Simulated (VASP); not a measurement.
# PtSe2 (P-3m1) in VASP: notebook

The runs below take PtSe2 through single point, with PBEsol+D3(BJ).

Everything below comes from runs of VASP 6.6.1. Logs are shortened: lines on timing, memory, paths and dates and some standing lists are left out, and cuts for length are marked.

## Step 1: The cell of the first run

The structure is trigonal, space group P-3m1 (No. 164). Conventional cell: a = 3.706 Å, b = 3.706 Å, c = 4.712 Å, α = 90.00°, β = 90.00°, γ = 120.00°. Pt (site symmetry -3m) has 6 Se at 2.66 Å within 3.5 Å. Se (site symmetry 3m) has 3 Se at 2.63 Å and 3 Pt at 2.66 Å within 3.5 Å.

## Step 2: Single point, PBEsol+D3(BJ)

File INCAR:

```
SYSTEM = PtSe2
PREC = Accurate
ENCUT = 500
EDIFF = 1E-6
ISMEAR = 0
SIGMA = 0.15
LREAL = .FALSE.
LASPH = .TRUE.
NELM = 120
ALGO = Normal
ISIF = 2
LWAVE = .FALSE.
LCHARG = .FALSE.
GGA = PS
IVDW = 12
NBANDS = 18
GGA_COMPAT = .FALSE.
```

File KPOINTS:

```
Automatic mesh
0
G
  12 12 8
  0 0 0
```

File POSCAR:

```
PtSe2
1.0
    3.7061859315      0.0000000000      0.0000000000
   -1.8530929658      3.2096511679      0.0000000000
    0.0000000000      0.0000000000      4.7116741748
Pt Se
1 2
Direct
    0.0000000000      0.0000000000      0.0000000000
    0.3333333333      0.6666666667      0.3369505729
    0.6666666667      0.3333333333      0.6630494271
```

Potentials or basis: VASP PAW PBE potentials, release 64 (Pt, Se).

Started as:

```sh
$ cat potpaw_PBE.64/Pt/POTCAR potpaw_PBE.64/Se/POTCAR > POTCAR
$ mpirun -np 1 vasp_std > vasp.out
```

OUTCAR:

```text
SYSTEM = PtSe2
   PREC = Accurate
   ENCUT = 500
   EDIFF = 1E-6
   ISMEAR = 0
   LREAL = .FALSE.
   LASPH = .TRUE.
   NELM = 120
   ISIF = 2
   GGA = PS
   IVDW = 12
 IVDW          = 12

 ion  position               nearest neighbor table
   1  0.000  0.000  0.000-   2 2.66   3 2.66   3 2.66   2 2.66   3 2.66   2 2.66
   2  0.333  0.667  0.337-   3 2.63   3 2.63   3 2.63   1 2.66   1 2.66   1 2.66
   3  0.667  0.333  0.663-   2 2.63   2 2.63   2 2.63   1 2.66   1 2.66   1 2.66

  LATTYP: Found a hexagonal cell.
 ALAT       =     3.7061859315
 C/A-ratio  =     1.2713000000

  Lattice vectors:

 A1 = (   3.7061859315,   0.0000000000,   0.0000000000)
 A2 = (  -1.8530929658,   3.2096511679,   0.0000000000)
 A3 = (   0.0000000000,   0.0000000000,   4.7116741748)

Analysis of symmetry for initial positions (statically):
=====================================================================
 Subroutine PRICEL returns:
 Original cell was already a primitive cell.

 Routine SETGRP: Setting up the symmetry group for a
 hexagonal supercell.

 Subroutine GETGRP returns: Found 12 space group operations
 (whereof 12 operations were pure point group operations)
 out of a pool of 24 trial point group operations.

The static configuration has the point symmetry D_3d.

Analysis of symmetry for dynamics (positions and initial velocities):
=====================================================================
 Subroutine PRICEL returns:
 Original cell was already a primitive cell.

 Routine SETGRP: Setting up the symmetry group for a
 hexagonal supercell.

 Subroutine GETGRP returns: Found 12 space group operations
 (whereof 12 operations were pure point group operations)
 out of a pool of 24 trial point group operations.

The dynamic configuration has the point symmetry D_3d.

 Subroutine INISYM returns: Found 12 space group operations
 (whereof 12 operations are pure point group operations),
 and found     1 'primitive' translations

----------------------------------------------------------------------------------------

                                     Primitive cell

  volume of cell :      56.0480

  direct lattice vectors                    reciprocal lattice vectors
     3.706185931  0.000000000  0.000000000     0.269819167  0.155780169  0.000000000
    -1.853092966  3.209651168  0.000000000     0.000000000  0.311560337  0.000000000
     0.000000000  0.000000000  4.711674175     0.000000000  0.000000000  0.212238785

  length of vectors
     3.706185931  3.706185932  4.711674175     0.311560337  0.311560337  0.212238785

  position of ions in fractional coordinates (direct lattice)
     0.000000000  0.000000000  0.000000000
     0.333333333  0.666666667  0.336950573
     0.666666667  0.333333333  0.663049427

  ion indices of the primitive-cell ions
   primitive index   ion index
                 1           1
                 2           2
                 3           3

----------------------------------------------------------------------------------------

 KPOINTS: Automatic mesh

Automatic generation of k-mesh.
 Grid dimensions read from file:
 generate k-points for:   12   12    8

 Generating k-lattice:

  Cartesian coordinates                     Fractional coordinates (reciprocal lattice)
     0.022484931  0.012981681  0.000000000     0.083333333 -0.000000000  0.000000000
     0.000000000  0.025963361  0.000000000     0.000000000  0.083333333  0.000000000
     0.000000000  0.000000000  0.026529848     0.000000000  0.000000000  0.125000000

  Length of vectors
     0.025963361  0.025963361  0.026529848

  Shift w.r.t. Gamma in fractional coordinates (k-lattice)
     0.000000000  0.000000000  0.000000000

 Subroutine IBZKPT returns following result:
 ===========================================

 Found    131 irreducible k-points:

 Following reciprocal coordinates:
            Coordinates               Weight
  0.000000  0.000000  0.000000      1.000000
  0.083333 -0.000000  0.000000      6.000000
  0.166667 -0.000000  0.000000      6.000000
  0.250000  0.000000  0.000000      6.000000
  0.333333  0.000000  0.000000      6.000000
  0.416667 -0.000000  0.000000      6.000000
[... 16 lines left out ...]
  0.166667 -0.000000  0.125000      6.000000
  0.000000  0.166667  0.125000      6.000000
 [... further k-points ...]
   k-points           NKPTS =    131   k-points in BZ     NKDIM =    131   number of bands    NBANDS=     18
   number of dos      NEDOS =    301   number of ions     NIONS =      3
   total plane-waves  NPLWV =  28224
   dimension x,y,z NGX =    28 NGY =   28 NGZ =   36
   dimension x,y,z NGXF=    56 NGYF=   56 NGZF=   72
   ions per type =               1   2
   NGX,Y,Z   is equivalent  to a cutoff of  12.56, 12.56, 12.70 a.u.
   NGXF,Y,Z  is equivalent  to a cutoff of  25.12, 25.12, 25.40 a.u.
 SYSTEM =  PtSe2
   PREC   = accura    normal or accurate (medium, high low for compatibility)
   ISTART =      0    job   : 0-new  1-cont  2-samecut
   ICHARG =      2    charge: 1-file 2-atom 10-const
   ISPIN  =      1    spin polarized calculation?
   LNONCOLLINEAR =      F non collinear calculations
   LSORBIT =      F    spin-orbit coupling
   LASPH  =      T    aspherical Exc in radial PAW
   ENCUT  =  500.0 eV  36.75 Ry    6.06 a.u.   6.76  6.76  8.59*2*pi/ulx,y,z
   NELM   =    120;   NELMIN=  2; NELMDL= -5     # of ELM steps
   EDIFF  = 0.1E-05   stopping-criterion for ELM
   LREAL  =      F    real-space projection
   EDIFFG = 0.1E-04   stopping-criterion for IOM
   NSW    =      0    number of steps for IOM
   IBRION =     -1    ionic relax: 0-MD 1-quasi-New 2-CG
   NFREE  =      0    steps in history (QN), initial steepest desc. (CG)
   ISIF   =      2    stress and relaxation
   ISYM   =      2    0-nonsym 1-usesym 2-fastsym
   POTIM  = 0.5000    time-step for ionic-motion
   TEBEG  =    0.0;   TEEND  =   0.0 temperature during run
   PSTRESS=    0.0 pullay stress
   NELECT =      22.0000    total number of electrons
   NUPDOWN=      -1.0000    fix difference up-down
   EMIN   =  10.00;   EMAX   =-10.00  energy-range for DOS
   EFERMI =   0.00;   METHOD = LEGACY
   ISMEAR =     0;   SIGMA  =   0.15  broadening in eV -4-tet -1-fermi 0-gaus
   EFERMI_NEDOS =   21; number of points for ismear=-14 and -15
   IALGO  =     38    algorithm
   IMIX   =      4    mixing-type and parameters
     AMIX     =   0.40;   BMIX     =  1.00
     AMIX_MAG =   1.60;   BMIX_MAG =  1.00
  volume/ion in A,a.u.               =      18.68       126.08
  Fermi-wavevector in a.u.,A,eV,Ry     =   1.198659  2.265137 19.548623  1.436783
  Thomas-Fermi vector in A             =   2.334542
   LORBIT       =      0    0 simple, 1 ext, 2 COOP (PROOUT), +10 PAW based schemes
   GGA     = PS    functional components
   LHFCALC =     F    Hartree Fock is set to
   AEXX    =    0.0000 exact exchange contribution
   IVDW    =    12    specifies the selected vdW correction
   LEPSILON=     F    determine dielectric tensor
   LRPA    =     F    only Hartree local field effects (RPA)
 non-spin polarized calculation
 Gauss-broadening in eV      SIGMA  =   0.15
  energy-cutoff  :      500.00
  volume of cell :       56.05
 maximum number of plane-waves:      1451
   NGX = 13   NGY = 13   NGZ = 17

 number of electron      22.0000000 magnetization

 Free energy of the ion-electron system (eV)
  ---------------------------------------------------
  ext. energy  EPLUGINS =         0.00000000
  ---------------------------------------------------
  free energy    TOTEN  =       -14.80213322 eV

  energy without entropy =      -14.78957545  energy(sigma->0) =      -14.79585433

 E-fermi :   7.0520     XC(G=0): -11.3863

 val. band max:        7.0302824676   @ k =  -0.0833   0.3333   0.2500
 cond. band min:       7.0631192567   @ k =  -0.1667   0.4167   0.1250
 fundamental gap:      0.0328367890
 Fermi energy:         7.0520206715

 k-point     1 :       0.0000    0.0000    0.0000
  band No.  band energies     occupation
      1      -9.4086      2.00000
      2      -4.6040      2.00000
      3       0.3583      2.00000
      4       2.1354      2.00000
      5       2.1354      2.00000
      6       4.2901      2.00000
[... 10 lines left out ...]
     17      14.6094      0.00000
     18      17.4527      0.00000

 k-point     2 :       0.0833   -0.0000    0.0000
  band No.  band energies     occupation
      1      -9.3297      2.00000
      2      -4.6613      2.00000
      3       0.4613      2.00000
      4       2.1493      2.00000
      5       2.1557      2.00000
      6       4.1141      2.00000
[... 10 lines left out ...]
     17      14.7650      0.00000
     18      17.7843      0.00000

 k-point     3 :       0.1667   -0.0000    0.0000
  band No.  band energies     occupation
      1      -9.0970      2.00000
      2      -4.8329      2.00000
      3       0.7534      2.00000
      4       2.0519      2.00000
      5       2.2109      2.00000
      6       3.4374      2.00000
[... 10 lines left out ...]
     17      15.1892      0.00000
     18      16.7325      0.00000

 k-point     4 :       0.2500    0.0000    0.0000
  band No.  band energies     occupation
      1      -8.7245      2.00000
      2      -5.1196      2.00000
      3       1.1835      2.00000
      4       1.4120      2.00000
      5       2.2885      2.00000
      6       3.2696      2.00000
[... 10 lines left out ...]
     17      15.5289      0.00000
     18      15.7088      0.00000

 k-point     5 :       0.3333    0.0000    0.0000
  band No.  band energies     occupation
      1      -8.2429      2.00000
      2      -5.5173      2.00000
      3       0.6013      2.00000
      4       1.6771      2.00000
      5       2.3779      2.00000
      6       3.3679      2.00000
[... 10 lines left out ...]
     17      15.0971      0.00000
     18      15.4782      0.00000

 k-point     6 :       0.4167   -0.0000    0.0000
  band No.  band energies     occupation
      1      -7.7251      2.00000
      2      -5.9782      2.00000
      3       0.0485      2.00000
      4       2.1601      2.00000
      5       2.4716      2.00000
      6       3.0879      2.00000
[... 10 lines left out ...]
     17      14.6195      0.00000
     18      16.5584      0.00000

 k-point     7 :       0.5000    0.0000    0.0000
  band No.  band energies     occupation
      1      -7.4286      2.00000
      2      -6.2557      2.00000
      3      -0.1424      2.00000
      4       2.4784      2.00000
      5       2.5261      2.00000
      6       2.9669      2.00000
[... 10 lines left out ...]
     17      14.4410      0.00000
     18      17.2651      0.00000

 k-point     8 :       0.0833    0.0833    0.0000
  band No.  band energies     occupation
      1      -9.1738      2.00000
      2      -4.7752      2.00000
      3       0.6577      2.00000
      4       2.1467      2.00000
      5       2.1729      2.00000
      6       3.7990      2.00000
[... 10 lines left out ...]
     17      15.0849      0.00000
     18      16.8259      0.00000
[... 229 lines left out ...]
     17      15.0988      0.00000
     18      18.3799      0.00000

 k-point    20 :       0.0000    0.0000    0.1250
  band No.  band energies     occupation
      1      -9.3533      2.00000
      2      -4.8245      2.00000
      3       0.6721      2.00000
      4       2.1907      2.00000
      5       2.1907      2.00000
      6       4.2579      2.00000
[... 10 lines left out ...]
     17      14.6738      0.00000
     18      16.9572      0.00000

 k-point    21 :       0.0833   -0.0000    0.1250
  band No.  band energies     occupation
      1      -9.2754      2.00000
      2      -4.8639      2.00000
      3       0.7127      2.00000
      4       2.1606      2.00000
      5       2.3095      2.00000
      6       4.0493      2.00000
[... 10 lines left out ...]
     17      14.5605      0.00000
     18      16.8847      0.00000

 k-point    22 :       0.0000    0.0833    0.1250
  band No.  band energies     occupation
      1      -9.2762      2.00000
      2      -4.8574      2.00000
      3       0.6917      2.00000
      4       2.1124      2.00000
      5       2.3530      2.00000
      6       3.7840      2.00000
[... 10 lines left out ...]
     17      15.1429      0.00000
     18      16.6052      0.00000

 k-point    23 :       0.1667   -0.0000    0.1250
  band No.  band energies     occupation
      1      -9.0446      2.00000
      2      -5.0010      2.00000
      3       0.8644      2.00000
      4       2.1974      2.00000
      5       2.4720      2.00000
      6       3.6190      2.00000
[... 10 lines left out ...]
     17      14.4427      0.00000
     18      15.6619      0.00000

 k-point    24 :       0.0000    0.1667    0.1250
  band No.  band energies     occupation
      1      -9.0503      2.00000
      2      -4.9562      2.00000
      3       0.7195      2.00000
      4       2.0615      2.00000
      5       2.2556      2.00000
      6       3.0542      2.00000
[... 10 lines left out ...]
     17      15.8351      0.00000
     18      16.5202      0.00000

 [... further k-points ...]

------------------------ aborting loop because EDIFF is reached ----------------------------------------

 Edisp (eV)   -1.39284

 E8    (eV) :    -0.9063

  FORCE on cell =-STRESS in cart. coord.  units (eV):
  Direction    XX          YY          ZZ          XY          YZ          ZX
  --------------------------------------------------------------------------------------
  -------------------------------------------------------------------------------------
  Total      -2.10839    -2.10839    -3.12472     0.00000    -0.00000     0.00000
  in kB     -60.26987   -60.26987   -89.32268     0.00000    -0.00000     0.00000
  external pressure =      -69.95 kB  Pullay stress =        0.00 kB

 VOLUME and BASIS-vectors are now :
 -----------------------------------------------------------------------------
  energy-cutoff  :      500.00
  volume of cell :       56.05
      direct lattice vectors                 reciprocal lattice vectors
     3.706185931  0.000000000  0.000000000     0.269819167  0.155780169  0.000000000
    -1.853092966  3.209651168  0.000000000     0.000000000  0.311560337  0.000000000
     0.000000000  0.000000000  4.711674175     0.000000000  0.000000000  0.212238785

 POSITION                                       TOTAL-FORCE (eV/Angst)
 -----------------------------------------------------------------------------------
      0.00000      0.00000      0.00000         0.000000      0.000000      0.000000
     -0.00000      2.13977      1.58760        -0.000000      0.000000     -3.394568
      1.85309      1.06988      3.12407         0.000000     -0.000000      3.394568
 -----------------------------------------------------------------------------------
    total drift:                               -0.000000     -0.000000      0.000000

  FREE ENERGIE OF THE ION-ELECTRON SYSTEM (eV)
  ---------------------------------------------------
  free  energy   TOTEN  =       -16.1949689615 eV

  energy  without entropy=      -16.1824111919  energy(sigma->0) =      -16.18869008
```

Wall time 2.4 min (1 thread of Intel Xeon 8481C, shared host); peak memory 0.27 GiB.

What came out:

```
Free energy                : -16.1950 eV
Pressure                   : -7.0 GPa
Largest force              : 3.395 eV/Å
Band gap on the k mesh     : zero (bands 11 and 12 overlap by 0.87 eV)
Dispersion energy per atom : -0.464 eV
```

Forces on the atoms (eV/Å):
```
Pt   0.000  0.000  0.000
Se   0.000  0.000 -3.395
Se   0.000  0.000  3.395
```

Caveat: the cell stands under tension; the PAW data sets were made with another functional, which shifts forces and pressure a little; spin-orbit coupling is left out, which moves the levels of the heavy elements.

(Part 1 of 2 ends here.)

The gap in the log of VASP goes by the Fermi energy; the results here count the filled bands.